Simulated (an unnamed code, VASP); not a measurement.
Two plane-wave programs on SiC

The input POSCAR:

```
SiC
1.0
    3.0760000000      0.0000000000      0.0000000000
   -1.5380000000      2.6638941420      0.0000000000
    0.0000000000      0.0000000000      5.0480000000
Si C
2 2
Direct
    0.3333333333      0.6666666667      0.0000000000
    0.6666666667      0.3333333333      0.5000000000
    0.3333333333      0.6666666667      0.3850000000
    0.6666666667      0.3333333333      0.8850000000
```

The input INCAR.step1:

```
PREC = Accurate
ENCUT = 600
ISMEAR = -1
SIGMA = 0.05
LREAL = False
LASPH = True
NELM = 80
GGA = PE
ALGO = Normal
EDIFF = 1E-4
LWAVE = True
LCHARG = False
```

The input INCAR.step2:

```
PREC = Accurate
ENCUT = 600
EDIFF = 1E-6
ISMEAR = -1
SIGMA = 0.05
LREAL = False
LASPH = True
NELM = 80
ALGO = Normal
ISIF = 3
LWAVE = False
LCHARG = False
METAGGA = R2SCAN
LMIXTAU = True
IBRION = 2
NSW = 100
EDIFFG = -0.002
ISTART = 1
```

The input KPOINTS:

```
Automatic mesh
0
Gamma
  16 16 8
```

Input for the unnamed code:

```yaml
crystal:
  lattice:
    - [3.07599999998, 0.0, 0.0]
    - [-1.53799999999, 2.66389414203, 0.0]
    - [0.0, 0.0, 5.048]
  atoms:
    - { symbol: Si, position: [0.333333333333, 0.666666666667, 0.0] }
    - { symbol: Si, position: [0.666666666667, 0.333333333333, 0.5] }
    - { symbol: C, position: [0.333333333333, 0.666666666667, 0.385] }
    - { symbol: C, position: [0.666666666667, 0.333333333333, 0.885] }
kpoints:
  mp_grid: { grid: [16, 16, 8] }
scf:
  occupations: { method: fermi_dirac, width: 0.05 }
hamiltonian:
  xc: r2scan
  pseudopotentials: { kind: paw }
relax:
  f_tol: 0.002
  max_steps: 80
  cell: {}
output:
  forces: true
  stress: true
  write_density: true
  write_potential: true
  elf: true
  volumetric_format: npy
```

Alike in both runs: task relaxation of cell and atoms; functional r2SCAN; k mesh 16 × 16 × 8; occupations fermi-dirac, width 0.05 eV; no spin polarisation.

|  | VASP | unnamed code |
| --- | --- | --- |
| version | VASP 6.6.1 | unnamed code |
| potentials or method | VASP PAW PBE potentials, release 64 (Si, C) | PAW with the unnamed code's default frozen-core files, scalar-relativistic |
| plane-wave cutoff (eV) | 600 | 500 |
| valence electrons in the cell | 16 | 16 |

The unnamed code gave:

| Quantity | Value |
| --- | --- |
| gap on the k mesh at the Fermi level, each at its own relaxed structure (eV) | 2.72 |
| relaxed volume (Å³/atom) | 10.34 |
| relaxed length of the cell vector where the two differ most in proportion (Å) | 5.048 |

Problem. Estimate VASP's values.

Solution. gap on the k mesh at the Fermi level, each at its own relaxed structure (eV): 2.72; relaxed volume (Å³/atom): 10.32; relaxed length of the cell vector where the two differ most in proportion (Å): 5.046.

VASP's potentials were made for PBE, not for r2SCAN.

How long it took:

|  | unnamed code | VASP |
| --- | --- | --- |
| wall time | 102 s | not given |
| run on | 1 thread | 1 core |
| processor | Arm Neoverse V1 | Intel Xeon 8259CL |
| launch command | `dft run input.yaml --threads 1 --pin off --max-ram 3072MiB --backend cpu --events-out ev --progress --plain --runs-dir out` | `mpirun -np 1 vasp_std > vasp.out` |

Each time is that of a single run on a shared host, so it is rough. The unnamed code's time covers its whole relaxation, of 7 steps. The unnamed code was a development build.
